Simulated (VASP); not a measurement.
# Na4Er (F-43m) in VASP: single point with PBE

Aim: the single point of Na4Er with PBE.

Everything below comes from runs of VASP 6.6.1. Logs are shortened: lines on timing, memory, paths and dates and some standing lists are left out, and cuts for length are marked.

## (1) The cell of the first run

Symmetry: F-43m, No. 216, cubic system. Conventional cell: a = 7.983 Å, b = 7.983 Å, c = 7.983 Å, α = 90.00°, β = 90.00°, γ = 90.00°. Within 3.5 Å of Na (site symmetry 3m) lie 6 Na at 2.66 to 2.98 Å and 3 Er at 3.33 Å. Within 4.4 Å of Er (site symmetry -43m) lie 12 Na at 3.33 Å.

The cell was generated, and may not be a known phase.

## (2) Single point, PBE

INCAR reads:

```
SYSTEM = Na4Er
ALGO = All
EDIFF = 1E-6
ENCUT = 690
GGA = PE
GGA_COMPAT = .False.
ISEARCH = 1
ISIF = 2
ISMEAR = 0
KPAR = 4
LASPH = .True.
LCHARG = .False.
LMAXMIX = 6
LREAL = .False.
LWAVE = .False.
NBANDS = 33
NELM = 300
PREC = Accurate
SIGMA = 0.1
```

KPOINTS reads:

```
k-points
0
Gamma
  4 4 4
  0 0 0
```

POSCAR reads:

```
Na4Er
1.0
    0.0000000000      3.9915078400      3.9915078400
    3.9915078400      0.0000000000      3.9915078400
    3.9915078400      3.9915078400      0.0000000000
Na Er
4 1
Direct
    0.1180050700      0.1180050700      0.1180050700
    0.1180050700      0.1180050700      0.6459847800
    0.1180050700      0.6459847800      0.1180050700
    0.6459847800      0.1180050700      0.1180050700
    0.5000000000      0.5000000000      0.5000000000
```

Potentials or basis: VASP PAW PBE potentials, release 64 (Na_pv, Er).

Launch:

```sh
$ cat potpaw_PBE.64/Na_pv/POTCAR potpaw_PBE.64/Er/POTCAR > POTCAR
$ mpirun -np 4 vasp_std > vasp.out
```

OUTCAR:

```text
SYSTEM = Na4Er
   EDIFF = 1E-6
   ENCUT = 690
   GGA = PE
   ISIF = 2
   ISMEAR = 0
   LASPH = .True.
   LREAL = .False.
   NELM = 300
   PREC = Accurate

 ion  position               nearest neighbor table
   1  0.118  0.118  0.118-   2 2.66   3 2.66   4 2.66
   2  0.118  0.118  0.646-   1 2.66   3 2.66   4 2.66
   3  0.118  0.646  0.118-   1 2.66   2 2.66   4 2.66
   4  0.646  0.118  0.118-   1 2.66   2 2.66   3 2.66
   5  0.500  0.500  0.500-

  LATTYP: Found a face centered cubic cell.
 ALAT       =     7.9830156800

  Lattice vectors:

 A1 = (   0.0000000000,   3.9915078400,   3.9915078400)
 A2 = (   3.9915078400,   0.0000000000,   3.9915078400)
 A3 = (   3.9915078400,   3.9915078400,   0.0000000000)

Analysis of symmetry for initial positions (statically):
=====================================================================
 Subroutine PRICEL returns:
 Original cell was already a primitive cell.

 Routine SETGRP: Setting up the symmetry group for a
 face centered cubic supercell.

 Subroutine GETGRP returns: Found 24 space group operations
 (whereof 24 operations were pure point group operations)
 out of a pool of 48 trial point group operations.

The static configuration has the point symmetry T_d .

Analysis of symmetry for dynamics (positions and initial velocities):
=====================================================================
 Subroutine PRICEL returns:
 Original cell was already a primitive cell.

 Routine SETGRP: Setting up the symmetry group for a
 face centered cubic supercell.

 Subroutine GETGRP returns: Found 24 space group operations
 (whereof 24 operations were pure point group operations)
 out of a pool of 48 trial point group operations.

The dynamic configuration has the point symmetry T_d .

 Subroutine INISYM returns: Found 24 space group operations
 (whereof 24 operations are pure point group operations),
 and found     1 'primitive' translations

----------------------------------------------------------------------------------------

                                     Primitive cell

  volume of cell :     127.1865

[... 71 lines left out ...]
   ISPIN  =      1    spin polarized calculation?
   LNONCOLLINEAR =      F non collinear calculations
   LSORBIT =      F    spin-orbit coupling
   LASPH  =      T    aspherical Exc in radial PAW
   ENCUT  =  690.0 eV  50.71 Ry    7.12 a.u.  12.09 12.09 12.09*2*pi/ulx,y,z
   NELM   =    300;   NELMIN=  2; NELMDL= -5     # of ELM steps
   EDIFF  = 0.1E-05   stopping-criterion for ELM
   LREAL  =      F    real-space projection
   EDIFFG = 0.1E-04   stopping-criterion for IOM
   NSW    =      0    number of steps for IOM
   IBRION =     -1    ionic relax: 0-MD 1-quasi-New 2-CG
   NFREE  =      0    steps in history (QN), initial steepest desc. (CG)
   ISIF   =      2    stress and relaxation
   ISYM   =      2    0-nonsym 1-usesym 2-fastsym
   POTIM  = 0.5000    time-step for ionic-motion
   TEBEG  =    0.0;   TEEND  =   0.0 temperature during run
   PSTRESS=    0.0 pullay stress
   NELECT =      50.0000    total number of electrons
   NUPDOWN=      -1.0000    fix difference up-down
   EMIN   =  10.00;   EMAX   =-10.00  energy-range for DOS
   EFERMI =   0.00;   METHOD = LEGACY
   ISMEAR =     0;   SIGMA  =   0.10  broadening in eV -4-tet -1-fermi 0-gaus
   EFERMI_NEDOS =   21; number of points for ismear=-14 and -15
   IALGO  =     58    algorithm
   IMIX   =      4    mixing-type and parameters
     AMIX     =   0.40;   BMIX     =  1.00
     AMIX_MAG =   1.60;   BMIX_MAG =  1.00
  volume/ion in A,a.u.               =      25.44       171.66
  Fermi-wavevector in a.u.,A,eV,Ry     =   1.199272  2.266296 19.568638  1.438254
  Thomas-Fermi vector in A             =   2.335139
   LORBIT       =      0    0 simple, 1 ext, 2 COOP (PROOUT), +10 PAW based schemes
   GGA     = PE    functional components
   LHFCALC =     F    Hartree Fock is set to
   AEXX    =    0.0000 exact exchange contribution
   IVDW    =     0    specifies the selected vdW correction
   LEPSILON=     F    determine dielectric tensor
   LRPA    =     F    only Hartree local field effects (RPA)
 non-spin polarized calculation
 Gauss-broadening in eV      SIGMA  =   0.10
  energy-cutoff  :      690.00
  volume of cell :      127.19
 maximum number of plane-waves:      5297
   NGX = 25   NGY = 25   NGZ = 25

 number of electron      49.9999998 magnetization

 Free energy of the ion-electron system (eV)
  ---------------------------------------------------
  ext. energy  EPLUGINS =         0.00000000
  ---------------------------------------------------
  free energy    TOTEN  =        -5.09612867 eV

  energy without entropy =       -4.89272689  energy(sigma->0) =       -4.99442778

 E-fermi :   2.2705     XC(G=0):  -8.2871

 val. band max:        2.2437107236   @ k =   0.2500   0.2500   0.0000
 cond. band min:       2.3637314917   @ k =   0.2500   0.2500   0.0000
 fundamental gap:      0.1200207681
 Fermi energy:         2.2704647022

 k-point     1 :       0.0000    0.0000    0.0000
  band No.  band energies     occupation
      1     -46.3269      2.00000
      2     -23.3258      2.00000
      3     -23.0858      2.00000
      4     -23.0858      2.00000
      5     -23.0858      2.00000
      6     -23.0056      2.00000
[... 277 lines left out ...]
     32       4.8383      0.00000
     33       5.6742      0.00000

------------------------ aborting loop because EDIFF is reached ----------------------------------------

  FORCE on cell =-STRESS in cart. coord.  units (eV):
  Direction    XX          YY          ZZ          XY          YZ          ZX
  --------------------------------------------------------------------------------------
  -------------------------------------------------------------------------------------
  Total        9.3672942      9.3672942      9.3672942     -0.0000000     -0.0000000      0.0000000
  in kB      118.0004833    118.0004833    118.0004833     -0.0000000     -0.0000000      0.0000000
  external PRESSURE =     118.0004833 kB  Pullay stress =       0.0000000 kB

 VOLUME and BASIS-vectors are now :
 -----------------------------------------------------------------------------
  energy-cutoff  :      690.00
  volume of cell :      127.19
      direct lattice vectors                 reciprocal lattice vectors
     0.000000000  3.991507840  3.991507840    -0.125265945  0.125265945  0.125265945
     3.991507840  0.000000000  3.991507840     0.125265945 -0.125265945  0.125265945
     3.991507840  3.991507840  0.000000000     0.125265945  0.125265945 -0.125265945

 POSITION                                       TOTAL-FORCE (eV/Angst)
 -----------------------------------------------------------------------------------
      0.94204      0.94204      0.94204         0.461236      0.461236      0.461236
      3.04947      3.04947      0.94204        -0.461236     -0.461236      0.461236
      3.04947      0.94204      3.04947        -0.461236      0.461236     -0.461236
      0.94204      3.04947      3.04947         0.461236     -0.461236     -0.461236
      3.99151      3.99151      3.99151         0.000000      0.000000      0.000000
 -----------------------------------------------------------------------------------
    total drift:                                0.000017      0.000017      0.000017

  FREE ENERGIE OF THE ION-ELECTRON SYSTEM (eV)
  ---------------------------------------------------
  free  energy   TOTEN  =        -5.0961286716 eV

  energy  without entropy=       -4.8927348981  energy(sigma->0) =       -4.99443178
```

OSZICAR:

```text
N       E                     dE             d eps       ncg     rms           ort
DAV:   1     0.527885162377E+03    0.52789E+03   -0.27118E+04   264   0.855E+03
[... 14 lines left out ...]
CGA:  73    -0.509612168556E+01   -0.24974E-06   -0.24955E-06   264   0.865E-05   0.142E-05
CGA:  74    -0.509612486577E+01   -0.31802E-05   -0.31074E-05   264   0.101E-04   0.381E-06
CGA:  75    -0.509612516119E+01   -0.29541E-06   -0.29514E-06   264   0.570E-05  -0.123E-05
CGA:  76    -0.509612685857E+01   -0.16974E-05   -0.15587E-05   264   0.402E-05   0.775E-06
CGA:  77    -0.509612717932E+01   -0.32075E-06   -0.28355E-06   264   0.123E-04  -0.418E-06
CGA:  78    -0.509612848631E+01   -0.13070E-05   -0.13128E-05   264   0.147E-04   0.244E-06
CGA:  79    -0.509612867157E+01   -0.18526E-06   -0.21955E-06   264   0.246E-05   0.165E-05
   1 F= -.50961287E+01 E0= -.49944318E+01  d E =-.203394E+00
```

stdout:

```text
POSCAR found type information on POSCAR NaEr
 POSCAR found :  2 types and       5 ions
 scaLAPACK will be used
 LDA part: xc-table for (Slater+PW92), standard interpolation
 POSCAR, INCAR and KPOINTS ok, starting setup
 FFT: planning ... GRIDC
[... 96 lines left out ...]
 gam= 0.378 trial= 0.145  step=  0.0983 mean=  0.1449
 gam= 1.205 g(H,U,f)=  0.727E-03 0.863E-03 0.413E-03 ort(H,U,f) = 0.738E-03-0.487E-03-0.230E-03
 gam= 1.205 trial= 0.140  step=  0.1924 mean=  0.1402
 gam= 1.199 g(H,U,f)=  0.838E-03 0.104E-02 0.525E-03 ort(H,U,f) = 0.429E-03-0.288E-03-0.143E-03
 gam= 1.199 trial= 0.145  step=  0.0671 mean=  0.1455
 gam= 0.396 g(H,U,f)=  0.476E-03 0.320E-03 0.153E-03 ort(H,U,f) = 0.628E-03-0.414E-03-0.193E-03
 gam= 0.396 trial= 0.138  step=  0.1950 mean=  0.1376
 gam= 2.440 g(H,U,f)=  0.636E-0
```

Run time: 2.8 min. Hardware: 4 MPI ranks of Intel Xeon Platinum 8259CL at 2.50GHz (Skylake/Cascade Lake), shared host; peak memory 0.38 GiB.

What came out:

| Item | Value |
| --- | --- |
| Free energy | -5.0961 eV |
| Pressure | 11.8 GPa |
| Largest force | 0.799 eV/Å |
| Band gap on the k mesh | zero (bands 25 and 26 overlap by 0.65 eV) |

Forces in eV/Å, atoms in the order of the input:
```
Na   0.461  0.461  0.461
Na  -0.461 -0.461  0.461
Na  -0.461  0.461 -0.461
Na   0.461 -0.461 -0.461
Er   0.000  0.000  0.000
```

Caveat: the cell stands under pressure; spin-orbit coupling is left out, which moves the levels of the heavy elements; semilocal functionals describe open f shells poorly, which spoils levels, moments and volumes. Spin polarisation is off, so any magnetic state and its effect on volume and gap are missing.

The gap in the log of VASP goes by the Fermi energy; the results here count the filled bands.